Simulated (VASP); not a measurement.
## AcAs: single point with PBE

The system is AcAs.

```
Ac As
1.0
     0.00000    3.21854    3.21854
     3.21854    0.00000    3.21854
     3.21854    3.21854    0.00000
Ac As
1 1
Cartesian
  3.2185 3.2185 3.2185
  0.0000 0.0000 0.0000
```

- Program: VASP 6.6.1
- Task: single point
- Functional: PBE
- Potentials or basis: VASP PAW PBE potentials, release 64 (Ac, As)
- Cutoff: 520 eV
- k mesh: 10 × 10 × 10
- Occupations: gaussian, width 0.05 eV
- Spin: no spin polarisation
- Dipole correction: no
- k mesh for the DOS: 15 × 15 × 15
- Occupations for the DOS: tetrahedron
- Further INCAR settings: ALGO = Normal; EDIFF = 1e-07

```yaml
Valence_electrons_inside_the_program's_atomic_spheres: Ac 8.22; As 2.82
```

Levels at points of the mesh, in eV from the valence-band top:
```
           k point  band 4  band 5  band 6  band 7  band 8  band 9  band 10  band 11  band 12
(0.00, 0.00, 0.00)  -14.27   -9.81    0.00    0.00    0.00    1.83     1.83     1.83     2.22
```

It took 70 s on 1 thread of Intel(R) Xeon(R) 6975P-C (Granite Rapids) (shared host), peak memory 0.3 GiB.

Caveat: spin-orbit coupling is left out, which moves the levels of the heavy elements.
